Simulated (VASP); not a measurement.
# YTl2 (Fm-3m) in VASP: further runs

YTl2 is run at these levels: PBE; tasks: relaxation of cell and atoms, single point.

Program: VASP 6.6.1. These are calculated values, not measurements. Logs are shortened: lines on timing, memory, paths and dates and some standing lists are left out, and cuts for length are marked.

### Step 1. The cell of the first run

Symmetry: Fm-3m, No. 225, cubic system. The conventional cell has a = 6.927 Å, b = 6.927 Å, c = 6.927 Å, α = 90.00°, β = 90.00°, γ = 90.00°. Within 3.9 Å of Y (site symmetry m-3m) lie 8 Tl at 3.00 Å. Within 3.9 Å of Tl (site symmetry -43m) lie 4 Y at 3.00 Å and 6 Tl at 3.46 Å.

### Step 2. Relaxation of cell and atoms, PBE

File INCAR:

```
SYSTEM = YTl2
ALGO = Normal ; EDIFF = 1E-7
EDIFFG = -0.04 ; ENCUT = 500
GGA = PE ; GGA_COMPAT = .FALSE.
IBRION = 2 ; ISIF = 3
ISMEAR = 0 ; LASPH = .TRUE.
LCHARG = .FALSE. ; LREAL = .FALSE.
LWAVE = .FALSE. ; NELM = 120
NELMIN = 4 ; NSW = 90
PREC = Accurate ; SIGMA = 0.1
```

File KPOINTS:

```
k-points
0
G
  4 4 4
  0 0 0
```

File POSCAR:

```
YTl2
1.0
    0.0000000000      3.4636188136      3.4636188136
    3.4636188136      0.0000000000      3.4636188136
    3.4636188136      3.4636188136      0.0000000000
Y Tl
1 2
Direct
    0.0000000000      0.0000000000      0.0000000000
    0.2500000000      0.2500000000      0.2500000000
    0.7500000000      0.7500000000      0.7500000000
```

Potentials or basis: VASP PAW PBE potentials, release 64 (Y_sv, Tl_d).

The run is started by

```console
$ cat potpaw_PBE.64/Y_sv/POTCAR potpaw_PBE.64/Tl_d/POTCAR > POTCAR
$ mpirun -np 1 vasp_std > vasp.out
```

OUTCAR:

```text
SYSTEM = YTl2
   EDIFF = 1E-7
   EDIFFG = -0.04
   ENCUT = 500
   GGA = PE
   IBRION = 2
   ISIF = 3
   ISMEAR = 0
   LASPH = .TRUE.
   LREAL = .FALSE.
   NELM = 120
   NELMIN = 4
   NSW = 90
   PREC = Accurate

 ion  position               nearest neighbor table
   1  0.000  0.000  0.000-   3 3.00   3 3.00   3 3.00   2 3.00   3 3.00   2 3.00   2 3.00   2 3.00

   2  0.250  0.250  0.250-   1 3.00   1 3.00   1 3.00   1 3.00   3 3.46   3 3.46   3 3.46   3 3.46
                             3 3.46   3 3.46
   3  0.750  0.750  0.750-   1 3.00   1 3.00   1 3.00   1 3.00   2 3.46   2 3.46   2 3.46   2 3.46
                             2 3.46   2 3.46

  LATTYP: Found a face centered cubic cell.
 ALAT       =     6.9272376272

  Lattice vectors:

 A1 = (   0.0000000000,   3.4636188136,   3.4636188136)
 A2 = (   3.4636188136,   0.0000000000,   3.4636188136)
 A3 = (   3.4636188136,   3.4636188136,   0.0000000000)

Analysis of symmetry for initial positions (statically):
=====================================================================
 Subroutine PRICEL returns:
 Original cell was already a primitive cell.

 Routine SETGRP: Setting up the symmetry group for a
 face centered cubic supercell.

 Subroutine GETGRP returns: Found 48 space group operations
 (whereof 48 operations were pure point group operations)
 out of a pool of 48 trial point group operations.

The static configuration has the point symmetry O_h .

Analysis of symmetry for dynamics (positions and initial velocities):
=====================================================================
 Subroutine PRICEL returns:
 Original cell was already a primitive cell.

 Routine SETGRP: Setting up the symmetry group for a
 face centered cubic supercell.

 Subroutine GETGRP returns: Found 48 space group operations
 (whereof 48 operations were pure point group operations)
 out of a pool of 48 trial point group operations.

The dynamic configuration has the point symmetry O_h .

 Subroutine INISYM returns: Found 48 space group operations
 (whereof 48 operations are pure point group operations),
 and found     1 'primitive' translations

----------------------------------------------------------------------------------------

                                     Primitive cell

  volume of cell :      83.1037

  direct lattice vectors                    reciprocal lattice vectors
     0.000000000  3.463618814  3.463618814    -0.144357687  0.144357687  0.144357687
     3.463618814  0.000000000  3.463618814     0.144357687 -0.144357687  0.144357687
     3.463618814  3.463618814  0.000000000     0.144357687  0.144357687 -0.144357687

  length of vectors
     4.898296701  4.898296701  4.898296701     0.250034848  0.250034848  0.250034848

  position of ions in fractional coordinates (direct lattice)
[... 41 lines left out ...]
  0.250000  0.250000  0.000000      6.000000
  0.500000  0.250000  0.000000     24.000000
 -0.250000  0.250000  0.000000     12.000000
  0.500000  0.500000  0.000000      3.000000
 -0.250000  0.500000  0.250000      6.000000
   k-points           NKPTS =      8   k-points in BZ     NKDIM =      8   number of bands    NBANDS=     22
   number of dos      NEDOS =    301   number of ions     NIONS =      3
   total plane-waves  NPLWV =  46656
   dimension x,y,z NGX =    36 NGY =   36 NGZ =   36
   dimension x,y,z NGXF=    72 NGYF=   72 NGZF=   72
   ions per type =               1   2
   NGX,Y,Z   is equivalent  to a cutoff of  12.22, 12.22, 12.22 a.u.
   NGXF,Y,Z  is equivalent  to a cutoff of  24.44, 24.44, 24.44 a.u.
 SYSTEM =  YTl2
   PREC   = accura    normal or accurate (medium, high low for compatibility)
   ISTART =      0    job   : 0-new  1-cont  2-samecut
   ICHARG =      2    charge: 1-file 2-atom 10-const
   ISPIN  =      1    spin polarized calculation?
   LNONCOLLINEAR =      F non collinear calculations
   LSORBIT =      F    spin-orbit coupling
   LASPH  =      T    aspherical Exc in radial PAW
   ENCUT  =  500.0 eV  36.75 Ry    6.06 a.u.   8.93  8.93  8.93*2*pi/ulx,y,z
   NELM   =    120;   NELMIN=  4; NELMDL= -5     # of ELM steps
   EDIFF  = 0.1E-06   stopping-criterion for ELM
   LREAL  =      F    real-space projection
   EDIFFG = -.4E-01   stopping-criterion for IOM
   NSW    =     90    number of steps for IOM
   IBRION =      2    ionic relax: 0-MD 1-quasi-New 2-CG
   NFREE  =      1    steps in history (QN), initial steepest desc. (CG)
   ISIF   =      3    stress and relaxation
   ISYM   =      2    0-nonsym 1-usesym 2-fastsym
   POTIM  = 0.5000    time-step for ionic-motion
   TEBEG  =    0.0;   TEEND  =   0.0 temperature during run
   PSTRESS=    0.0 pullay stress
   NELECT =      37.0000    total number of electrons
   NUPDOWN=      -1.0000    fix difference up-down
   EMIN   =  10.00;   EMAX   =-10.00  energy-range for DOS
   EFERMI =   0.00;   METHOD = LEGACY
   ISMEAR =     0;   SIGMA  =   0.10  broadening in eV -4-tet -1-fermi 0-gaus
   EFERMI_NEDOS =   21; number of points for ismear=-14 and -15
   IALGO  =     38    algorithm
   IMIX   =      4    mixing-type and parameters
     AMIX     =   0.40;   BMIX     =  1.00
     AMIX_MAG =   1.60;   BMIX_MAG =  1.00
  volume/ion in A,a.u.               =      27.70       186.94
  Fermi-wavevector in a.u.,A,eV,Ry     =   1.250073  2.362295 21.261581  1.562682
  Thomas-Fermi vector in A             =   2.384084
   LORBIT       =      0    0 simple, 1 ext, 2 COOP (PROOUT), +10 PAW based schemes
   GGA     = PE    functional components
   LHFCALC =     F    Hartree Fock is set to
   AEXX    =    0.0000 exact exchange contribution
   IVDW    =     0    specifies the selected vdW correction
   LEPSILON=     F    determine dielectric tensor
   LRPA    =     F    only Hartree local field effects (RPA)
 conjugate gradient relaxation of ions
 non-spin polarized calculation
 Gauss-broadening in eV      SIGMA  =   0.10
  energy-cutoff  :      500.00
  volume of cell :       83.10
 maximum number of plane-waves:      2148
   NGX = 17   NGY = 17   NGZ = 17

--------------------------------------- Ionic step        1  -------------------------------------------

 number of electron      36.9999989 magnetization

 Free energy of the ion-electron system (eV)
  ---------------------------------------------------
  ext. energy  EPLUGINS =         0.00000000
  ---------------------------------------------------
  free energy    TOTEN  =       -10.59668330 eV

  energy without entropy =      -10.57249155  energy(sigma->0) =      -10.58458743

 E-fermi :   5.8451     XC(G=0): -10.1228

 val. band max:        5.2996530343   @ k =   0.2500   0.2500   0.0000
 cond. band min:       5.8633402737   @ k =  -0.2500   0.2500   0.0000
 fundamental gap:      0.5636872394
 Fermi energy:         5.8451222370
[... 478 lines left out ...]
--------------------------------------- Ionic step        3  -------------------------------------------

 number of electron      36.9999989 magnetization

 Free energy of the ion-electron system (eV)
  ---------------------------------------------------
  ext. energy  EPLUGINS =         0.00000000
  ---------------------------------------------------
  free energy    TOTEN  =       -10.91826525 eV

  energy without entropy =      -10.91079452  energy(sigma->0) =      -10.91452989

 E-fermi :   4.3800     XC(G=0):  -9.3984

 val. band max:        4.3140251873   @ k =  -0.2500   0.2500   0.0000
 cond. band min:       4.5484005750   @ k =  -0.2500   0.2500   0.0000
 fundamental gap:      0.2343753877
 Fermi energy:         4.3800157022
[... 228 lines left out ...]
  FREE ENERGIE OF THE ION-ELECTRON SYSTEM (eV)
  ---------------------------------------------------
  free  energy   TOTEN  =       -10.9182652544 eV

  energy  without entropy=      -10.9107945230  energy(sigma->0) =      -10.91452989

 reached required accuracy - stopping structural energy minimisation
```

OSZICAR:

```text
N       E                     dE             d eps       ncg     rms          rms(c)
DAV:   1     0.198751967270E+03    0.19875E+03   -0.19378E+04   352   0.154E+03
DAV:   2    -0.393994021195E+01   -0.20269E+03   -0.20002E+03   400   0.346E+02
DAV:   3    -0.107336131264E+02   -0.67937E+01   -0.66972E+01   552   0.475E+01
[... 36 lines left out ...]
DAV:   7    -0.109182551196E+02   -0.77568E-04   -0.26830E-04   548   0.806E-02    0.300E-02
DAV:   8    -0.109182650691E+02   -0.99494E-05   -0.37320E-05   420   0.316E-02    0.123E-02
DAV:   9    -0.109182655755E+02   -0.50641E-06   -0.21230E-06   482   0.603E-03    0.810E-03
DAV:  10    -0.109182652947E+02    0.28076E-06   -0.43734E-07   328   0.236E-03    0.872E-04
DAV:  11    -0.109182652544E+02    0.40356E-07   -0.24123E-08   212   0.886E-04
   3 F= -.10918265E+02 E0= -.10914530E+02  d E =-.321582E+00
```

CONTCAR:

```text
YTl2
   1.00000000000000
     0.0000000000000000    3.6511842386203428    3.6511842386203428
     3.6511842386203428    0.0000000000000000    3.6511842386203428
     3.6511842386203428    3.6511842386203428   -0.0000000000000000
  Y               Tl
     1     2
Direct
     0.0000000000000000    0.0000000000000000    0.0000000000000000
     0.2500000000000000    0.2500000000000000    0.2500000000000000
     0.7500000000000000    0.7500000000000000    0.7500000000000000

  0.00000000E+00  0.00000000E+00  0.00000000E+00
  0.00000000E+00  0.00000000E+00  0.00000000E+00
  0.00000000E+00  0.00000000E+00  0.00000000E+00
```

Wall time 55 s (1 thread of Intel Xeon 8481C, shared host); peak memory 0.22 GiB.

What came out:

```
Free energy                           : -10.9183 eV
Relaxed volume                        : 32.45 Å³/atom
Relaxed cell                          : a = 5.164 Å, b = 5.164 Å, c = 5.164 Å, α = 60.00°, β = 60.00°, γ = 60.00°
Space group after relaxing (to 0.1 Å) : Fm-3m (No. 225)
Energy gained by relaxing             : 107.2 meV/atom
Ionic steps                           : 3
Pressure after relaxing               : 0.0 GPa
Band gap on the k mesh                : zero (an odd number of electrons rules out a gap without spin polarisation)
```

Step by step:
| step | energy change (eV) | largest force (eV/Å) | pressure (GPa) | volume (Å³) |
| --- | --- | --- | --- | --- |
| 1 | 0.0000 | 0.0000 | 8.18 | 83.10 |
| 2 | -0.3049 | 0.0000 | -1.33 | 101.31 |
| 3 | -0.3216 | 0.0000 | 0.03 | 97.35 |

Final structure:
```
Y Tl
1.0
     0.00000    3.65118    3.65118
     3.65118    0.00000    3.65118
     3.65118    3.65118    0.00000
Y Tl
1 2
Direct
  0.00000 0.00000 0.00000
  0.25000 0.25000 0.25000
  0.75000 0.75000 0.75000
```

Levels at points of the mesh, in eV from the Fermi level:
```csv
k point,band 16,band 17,band 18,band 19,band 20,band 21
"(0.00, 0.00, 0.00)",-3.43,-1.13,-1.13,-1.13,1.89,1.89
"(0.50, 0.00, 0.00)",-6.19,-0.41,-0.41,0.44,1.52,1.75
"(0.50, 0.50, 0.00)",-5.44,-2.92,-0.59,-0.59,1.48,1.48
```

Caveat: the k points lie up to 0.37 Å⁻¹ apart in the final cell, too coarse for converged energies and pressures of a metal; the volume moved by over 15 % at a fixed basis, so the end points are rough; spin-orbit coupling is left out, which moves the levels of the heavy elements.

### Step 3. Single point, PBE

File INCAR:

```
ALGO     = Normal         # electronic algorithm
EDIFF    = 1E-6           # SCF threshold, eV
ENCUT    = 500            # plane-wave cutoff, eV
GGA      = PE             # functional
GGA_COMPAT= False        
ISIF     = 2              # what is computed and relaxed
ISMEAR   = 0              # smearing method
LASPH    = True           # aspherical terms in the spheres
LCHARG   = False          # write CHGCAR
LREAL    = False          # projectors in reciprocal space
LWAVE    = False          # write WAVECAR
NBANDS   = 26             # bands
NELM     = 120            # most SCF steps
PREC     = Accurate       # precision mode
SIGMA    = 0.1            # smearing width, eV
```

File KPOINTS:

```
k-points
0
Gamma
  4 4 4
```

POSCAR is that of step 2.

Potentials or basis: VASP PAW PBE potentials, release 64 (Y_sv, Tl_d).

The run is started by

```console
$ cat potpaw_PBE.64/Y_sv/POTCAR potpaw_PBE.64/Tl_d/POTCAR > POTCAR
$ mpirun -np 1 vasp_std > vasp.out
```

Run time: 29 s. Hardware: 1 thread of Intel Xeon 8481C, shared host; peak memory 0.22 GiB.

It converged, with:

* Free energy: -10.5967 eV
* Pressure: 8.2 GPa
* Band gap on the k mesh: zero (an odd number of electrons rules out a gap without spin polarisation)

Levels at points of the mesh, in eV from the Fermi level:
| k point | band 15 | band 16 | band 17 | band 18 | band 19 | band 20 | band 21 | band 22 |
| --- | --- | --- | --- | --- | --- | --- | --- | --- |
| (0.00, 0.00, 0.00) | -9.28 | -3.08 | -1.58 | -1.58 | -1.58 | 2.02 | 2.02 | 4.70 |
| (0.50, 0.00, 0.00) | -7.35 | -6.61 | -0.71 | -0.71 | 0.68 | 1.60 | 1.98 | 1.98 |
| (0.50, 0.50, 0.00) | -6.66 | -5.70 | -3.53 | -0.83 | -0.83 | 1.57 | 1.57 | 2.00 |

Caveat: the k points lie up to 0.39 Å⁻¹ apart, too coarse for converged energies and pressures of a metal; spin-orbit coupling is left out, which moves the levels of the heavy elements.

[end of part 1 of 2]

The gap in the log of VASP goes by the Fermi energy; the results here count the filled bands.